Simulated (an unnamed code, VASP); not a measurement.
## ZnCd3Te4 in VASP and in the unnamed code

```
Zn Cd Te
1.0
     4.28277    0.00000    0.00000
     0.00000    4.28277    0.00000
     0.00000    0.00000   12.06650
Zn Cd Te
1 3 4
Direct
  0.00000 0.00000 0.00000
  0.50000 0.50000 0.24775
  0.00000 0.00000 0.50000
  0.50000 0.50000 0.75225
  0.00000 0.00000 0.23782
  0.50000 0.50000 0.50000
  0.00000 0.00000 0.76218
  0.50000 0.50000 0.00000
```

Alike in both runs: functional PBE; k mesh 10 × 10 × 4; occupations gaussian, width 0.1 eV; no spin polarisation.

The unnamed code relaxed the structure, and its values are those at the end. VASP's run is a single point on that final structure, the one shown.

|  | VASP | unnamed code |
| --- | --- | --- |
| version | VASP 6.6.1 | unnamed code |
| potentials or method | VASP PAW PBE potentials, release 64 (Zn, Cd, Te), cutoff 500 eV | scalar-relativistic, plane waves, PAW |
| valence electrons in the cell | 72 | 136 |

|  | VASP | unnamed code | unnamed code less VASP |
| --- | --- | --- | --- |
| gap on the k mesh at the Fermi level (eV) | none | none | - |
| pressure (GPa) | 0.1 | 0.0 | -0.14 |

A gap of «none» marks a metal or a gap that the smearing closes. The functional is the same, so the differences come from potentials, cutoffs and numerics. VASP's potentials hold 72 valence electrons a cell and the unnamed code's 136, so a difference there can come from the potentials and not from the codes.

Neither program's run includes spin-orbit coupling.

Time and hardware:

|  | VASP | unnamed code |
| --- | --- | --- |
| wall time | not given | 10 min |
| run on | 1 core | 1 thread |
| processor | virtual AMD Turin | Intel Xeon at 2.5 GHz (Skylake/Cascade Lake) |
| launch command | `mpirun -np 1 vasp_std > vasp.out` | `dft run input.yaml --threads 1 --pin off --max-ram 2560MiB --backend cpu --events-out ev --progress --plain --runs-dir out` |

Each time is that of a single run on a host shared with other jobs, which can slow it. The unnamed code's time covers its whole relaxation, of 5 steps. The unnamed code was a development build. These times show the scale of the cost.
